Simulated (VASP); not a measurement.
# Be27H in VASP: single point with r2SCAN

Aim: the single point of Be27H with r2SCAN.

Everything below comes from runs of VASP 6.6.1. Logs are shortened: lines on timing, memory, paths and dates and some standing lists are left out, and cuts for length are marked.

## (1) The cell of the first run

The cell holds a slab with vacuum, 28 atoms: a = 6.870 Å, b = 6.870 Å, c = 15.588 Å, α = 90.00°, β = 90.00°, γ = 60.00°.

## (2) Single point, r2SCAN

POSCAR

```
Be27H
1.0
    6.8700000000      0.0000000000      0.0000000000
    3.4350000000      5.9495950000      0.0000000000
    0.0000000000      0.0000000000     15.5884300000
Be H
27 1
Direct
    0.0000000000      0.0000000000      0.0641501000
    0.3333333000      0.0000000000      0.0641501000
    0.6666667000      0.0000000000      0.0641501000
    0.0000000000      0.3333333000      0.0641501000
    0.3333333000      0.3333333000      0.0641501000
    0.6666667000      0.3333333000      0.0641501000
    0.0000000000      0.6666667000      0.0641501000
    0.3333333000      0.6666667000      0.0641501000
    0.6666667000      0.6666667000      0.0641501000
   -0.0926917189      0.2144955569      0.1834972571
    0.2140180386      0.2384814880      0.1815128586
    0.5448669244      0.2145551631      0.1834519280
   -0.1195067975      0.5481449982      0.1820307922
    0.2382305473      0.5478020212      0.1820315617
    0.5479146169      0.5709973432      0.1810470207
   -0.1192679947      0.9050942077      0.1831167280
    0.2152641874      0.8828771952      0.1807242216
    0.5687529393      0.8826230918      0.1806904223
    0.0026493882     -0.0019722065      0.3011123326
    0.3341319356     -0.0024632386      0.2949127816
    0.6657828796     -0.0015100675      0.3011974082
   -0.0000241485      0.3350752889      0.3019795273
    0.3317751236      0.3348378527      0.3021344343
    0.6647628290      0.3363318329      0.2987053700
    0.0007919291      0.6651369875      0.3012757783
    0.3343342248      0.6691962683      0.2984082934
    0.6632038220      0.6690790210      0.2983278835
    0.1112082337      0.4435771416      0.3557558045
```

INCAR.step1

```
PREC = Accurate ; ENCUT = 520
ISMEAR = -1 ; SIGMA = 0.05
LREAL = Auto ; LASPH = True
NELM = 100 ; NBANDS = 48
GGA = PE ; ALGO = Normal
EDIFF = 1E-4 ; LWAVE = True
LCHARG = False
```

INCAR.step2

```
PREC = Accurate ; ENCUT = 520
EDIFF = 1E-7 ; ISMEAR = -1
SIGMA = 0.05 ; LREAL = Auto
LASPH = True ; NELM = 100
ALGO = Normal ; ISIF = 2
LWAVE = False ; LCHARG = True
METAGGA = R2SCAN ; LMIXTAU = True
LELF = True ; LVHAR = True
NBANDS = 48 ; ISTART = 1
```

KPOINTS

```
regular mesh
0
Gamma
  2 2 1
```

Potentials or basis: VASP PAW PBE potentials, release 64 (Be, H).

Run with:

```
$ cat potpaw_PBE.64/Be/POTCAR potpaw_PBE.64/H/POTCAR > POTCAR
$ cp INCAR.step1 INCAR
$ mpirun -np 1 vasp_std > vasp.out
$ cp INCAR.step2 INCAR
$ mpirun -np 1 vasp_std > vasp.out
```

OUTCAR:

```text
PREC = Accurate
   ENCUT = 520
   EDIFF = 1E-7
   ISMEAR = -1
   LREAL = Auto
   LASPH = True
   NELM = 100
   ISIF = 2
   METAGGA = R2SCAN
   ISTART = 1

 ion  position               nearest neighbor table
   1  0.000  0.000  0.064-  17 2.22  16 2.25  10 2.26   3 2.29   2 2.29   8 2.29   4 2.29   6 2.29
                             7 2.29
   2  0.333  0.000  0.064-   1 2.29   4 2.29   5 2.29   8 2.29   9 2.29   3 2.29  17 2.29  18 2.29
                            11 2.32
   3  0.667  0.000  0.064-  18 2.22  16 2.25  12 2.26   1 2.29   6 2.29   7 2.29   9 2.29   5 2.29
                             2 2.29
   4  0.000  0.333  0.064-  11 2.23  13 2.24  10 2.25   6 2.29   5 2.29   2 2.29   1 2.29   9 2.29
                             7 2.29
   5  0.333  0.333  0.064-  11 2.23  14 2.24  12 2.25   4 2.29   2 2.29   3 2.29   7 2.29   6 2.29
                             8 2.29
   6  0.667  0.333  0.064-   4 2.29   3 2.29   1 2.29   5 2.29   8 2.29   9 2.29  15 2.31  12 2.35
                            10 2.35
   7  0.000  0.667  0.064-   8 2.29   9 2.29   1 2.29   3 2.29   5 2.29   4 2.29  13 2.32  14 2.32
                            16 2.33
   8  0.333  0.667  0.064-  15 2.23  17 2.23  14 2.24   7 2.29   1 2.29   2 2.29   9 2.29   6 2.29
                             5 2.29
   9  0.667  0.667  0.064-  15 2.23  18 2.23  13 2.24   7 2.29   3 2.29   2 2.29   4 2.29   8 2.29
[... 22 lines left out ...]
                            23 2.31
  21  0.666  0.998  0.301-  12 2.24  16 2.24  18 2.27  27 2.27  20 2.28  25 2.30  23 2.30  19 2.31
                            24 2.32
  22  1.000  0.335  0.302-  28 1.55  10 2.24  13 2.26  11 2.27  25 2.27  23 2.28  24 2.30  27 2.30
                            19 2.31  20 2.31
  23  0.332  0.335  0.302-  28 1.56  12 2.24  14 2.26  25 2.27  11 2.27  22 2.28  24 2.29  21 2.30
                            26 2.31  20 2.31
  24  0.665  0.336  0.299-  26 2.28  27 2.28  23 2.29  22 2.30  12 2.30  10 2.30  15 2.31  21 2.32
                            19 2.32
  25  0.001  0.665  0.301-  28 1.57  22 2.27  23 2.27  19 2.29  21 2.30  26 2.31  27 2.31  16 2.33
                            13 2.33  14 2.33
  26  0.334  0.669  0.298-  15 2.23  14 2.23  17 2.23  20 2.26  27 2.26  19 2.27  24 2.28  25 2.31
                            23 2.31
  27  0.663  0.669  0.298-  15 2.23  13 2.23  18 2.23  26 2.26  20 2.26  21 2.27  24 2.28  22 2.30
                            25 2.31
  28  0.111  0.444  0.356-  22 1.55  23 1.56  25 1.57

  LATTYP: Found a hexagonal cell.
 ALAT       =     6.8700004122
 C/A-ratio  =     2.2690580880

  Lattice vectors:

 A1 = (  -3.4350000000,  -5.9495950000,   0.0000000000)
 A2 = (   6.8700000000,   0.0000000000,   0.0000000000)
 A3 = (   0.0000000000,   0.0000000000,  15.5884300000)

Analysis of symmetry for initial positions (statically):
=====================================================================
 Subroutine PRICEL returns:
 Original cell was already a primitive cell.

 Routine SETGRP: Setting up the symmetry group for a
[... 164 lines left out ...]
   EMIN   =  10.00;   EMAX   =-10.00  energy-range for DOS
   EFERMI =   0.00;   METHOD = LEGACY
   ISMEAR =    -1;   SIGMA  =   0.05  broadening in eV -4-tet -1-fermi 0-gaus
   EFERMI_NEDOS =   21; number of points for ismear=-14 and -15
   IALGO  =     38    algorithm
   IMIX   =      4    mixing-type and parameters
     AMIX     =   0.40;   BMIX     =  1.00
     AMIX_MAG =   1.60;   BMIX_MAG =  1.00
  volume/ion in A,a.u.               =      22.76       153.56
  Fermi-wavevector in a.u.,A,eV,Ry     =   0.723514  1.367243  7.122274  0.523472
  Thomas-Fermi vector in A             =   1.813750
   LORBIT       =      0    0 simple, 1 ext, 2 COOP (PROOUT), +10 PAW based schemes
   METAGGA = R2SCAN    functional components
   LHFCALC =     F    Hartree Fock is set to
   AEXX    =    0.0000 exact exchange contribution
   IVDW    =     0    specifies the selected vdW correction
   LEPSILON=     F    determine dielectric tensor
   LRPA    =     F    only Hartree local field effects (RPA)
 non-spin polarized calculation
  energy-cutoff  :      520.00
  volume of cell :      637.16
 maximum number of plane-waves:     17187
 NGX is ok and might be reduce to    54

 number of electron      55.0000000 magnetization

 Free energy of the ion-electron system (eV)
  ---------------------------------------------------
  ext. energy  EPLUGINS =         0.00000000
  ---------------------------------------------------
  free energy    TOTEN  =      -111.23268154 eV

  energy without entropy =     -111.14959891  energy(sigma->0) =     -111.19114023

 E-fermi :  -0.9696     XC(G=0):  -5.0785

 val. band max:       -0.9728051368   @ k =   0.0000   0.5000   0.0000
 cond. band min:      -0.5268169160   @ k =   0.0000   0.0000   0.0000
 fundamental gap:      0.4459882208
 Fermi energy:        -0.9695881346

 k-point     1 :       0.0000    0.0000    0.0000
  band No.  band energies     occupation
      1     -11.4897      2.00000
      2      -9.6855      2.00000
      3      -8.5789      2.00000
      4      -8.0693      2.00000
      5      -8.0497      2.00000
      6      -8.0434      2.00000
[... 157 lines left out ...]
     38       3.0287      0.00000
     39       3.0797      0.00000
 [bands above 39 left out]

------------------------ aborting loop because EDIFF is reached ----------------------------------------

  FORCE on cell =-STRESS in cart. coord.  units (eV):
  Direction    XX          YY          ZZ          XY          YZ          ZX
  --------------------------------------------------------------------------------------
  -------------------------------------------------------------------------------------
  Total      -18.8713508    -20.3223703      0.1215614     -0.0074858     -0.0060328      0.0310203
  in kB      -47.4533691    -51.1020621      0.3056749     -0.0188236     -0.0151698      0.0780028
  external PRESSURE =     -32.7499188 kB  Pullay stress =       0.0000000 kB

 VOLUME and BASIS-vectors are now :
 -----------------------------------------------------------------------------
  energy-cutoff  :      520.00
  volume of cell :      637.16
      direct lattice vectors                 reciprocal lattice vectors
     6.870000000  0.000000000  0.000000000     0.145560408 -0.084039334  0.000000000
     3.435000000  5.949595000  0.000000000     0.000000000  0.168078668  0.000000000
     0.000000000  0.000000000 15.588430000     0.000000000  0.000000000  0.064150142

 POSITION                                       TOTAL-FORCE (eV/Angst)
 -----------------------------------------------------------------------------------
      0.00000      0.00000      1.00000        -0.058966     -0.002811     -0.178973
      2.29000      0.00000      1.00000         0.000438      0.032761      0.161727
      4.58000      0.00000      1.00000         0.059216     -0.002486     -0.179118
      1.14500      1.98320      1.00000        -0.133307     -0.078409      0.049844
      3.43500      1.98320      1.00000         0.130205     -0.081467      0.052387
      5.72500      1.98320      1.00000         0.001200     -0.074550      0.008095
[... 20 lines left out ...]
      6.85450      3.98075      4.65046        -0.014411      0.019243      0.018180
      2.28769      2.63910      5.54567         0.007608      0.022181      0.000715
 -----------------------------------------------------------------------------------
    total drift:                               -0.000240     -0.001390      0.002356

  FREE ENERGIE OF THE ION-ELECTRON SYSTEM (eV)
  ---------------------------------------------------
  free  energy   TOTEN  =      -111.2326815407 eV

  energy  without entropy=     -111.1495989146  energy(sigma->0) =     -111.19114023
```

OSZICAR.step1:

```text
N       E                     dE             d eps       ncg     rms          rms(c)
DAV:   1     0.171285398801E+03    0.17129E+03   -0.17650E+04   384   0.839E+02
DAV:   2    -0.849470168281E+02   -0.25623E+03   -0.24462E+03   528   0.164E+02
DAV:   3    -0.101491216260E+03   -0.16544E+02   -0.16069E+02   480   0.392E+01
DAV:   4    -0.101990127083E+03   -0.49891E+00   -0.49772E+00   568   0.731E+00
DAV:   5    -0.102002731021E+03   -0.12604E-01   -0.12601E-01   536   0.102E+00    0.675E+00
DAV:   6    -0.973081323428E+02    0.46946E+01   -0.78863E+00   496   0.769E+00    0.352E+00
DAV:   7    -0.964227310230E+02    0.88540E+00   -0.16065E+00   496   0.385E+00    0.174E+00
DAV:   8    -0.960604927377E+02    0.36224E+00   -0.44307E-01   480   0.191E+00    0.411E-01
DAV:   9    -0.960203892990E+02    0.40103E-01   -0.61037E-02   512   0.678E-01    0.316E-01
DAV:  10    -0.959882941825E+02    0.32095E-01   -0.21355E-02   448   0.392E-01    0.133E-01
DAV:  11    -0.959815612039E+02    0.67330E-02   -0.70533E-03   512   0.205E-01    0.116E-01
DAV:  12    -0.959846404327E+02   -0.30792E-02   -0.37848E-03   408   0.175E-01    0.566E-02
DAV:  13    -0.959859969233E+02   -0.13565E-02   -0.78769E-04   408   0.804E-02    0.465E-02
DAV:  14    -0.959893844781E+02   -0.33876E-02   -0.64616E-04   472   0.668E-02    0.218E-02
DAV:  15    -0.959915022025E+02   -0.21177E-02   -0.14237E-04   416   0.328E-02    0.128E-02
DAV:  16    -0.959929511865E+02   -0.14490E-02   -0.17438E-04   376   0.256E-02    0.398E-03
DAV:  17    -0.959931469253E+02   -0.19574E-03   -0.12600E-05   320   0.832E-03    0.212E-03
DAV:  18    -0.959932285776E+02   -0.81652E-04   -0.74060E-06   264   0.529E-03
   1 F= -.95993229E+02 E0= -.95951260E+02  d E =-.839381E-01
```

Wall time 23 min (1 thread of Oxide Virtual Turin-like, shared host); peak memory 0.8 GiB.

What came out:

| Quantity | Value |
| --- | --- |
| Free energy | -111.2327 eV |
| Largest force | 0.211 eV/Å |
| Band gap on the k mesh | zero (an odd number of electrons rules out a gap without spin polarisation) |

Forces on the atoms (eV/Å):
```
Be  -0.059 -0.003 -0.179
Be   0.000  0.033  0.162
Be   0.059 -0.002 -0.179
Be  -0.133 -0.078  0.050
Be   0.130 -0.081  0.052
Be   0.001 -0.075  0.008
Be   0.001  0.154  0.144
Be  -0.027  0.019 -0.045
Be   0.027  0.014 -0.050
Be  -0.036  0.013  0.004
Be   0.010 -0.013 -0.005
Be   0.023  0.006 -0.001
Be   0.019  0.017 -0.001
Be  -0.017  0.033  0.006
Be  -0.005 -0.009  0.002
Be   0.005 -0.016 -0.003
Be   0.007  0.001 -0.008
Be  -0.021  0.021  0.005
Be   0.007  0.011  0.010
Be   0.026 -0.015 -0.026
Be  -0.021 -0.010  0.004
Be   0.000 -0.020  0.016
Be  -0.017 -0.011  0.010
Be   0.020 -0.023 -0.001
Be  -0.001 -0.017 -0.006
Be   0.007  0.010  0.012
Be  -0.014  0.019  0.018
H    0.008  0.022  0.001
```

Caveat: the k points lie up to 0.53 Å⁻¹ apart, too coarse for converged energies and pressures of a metal; there is no dipole correction, which matters where the two faces differ; the PAW data sets were made with another functional, which shifts forces and pressure a little.

The gap in the log of VASP goes by the Fermi energy; the results here count the filled bands.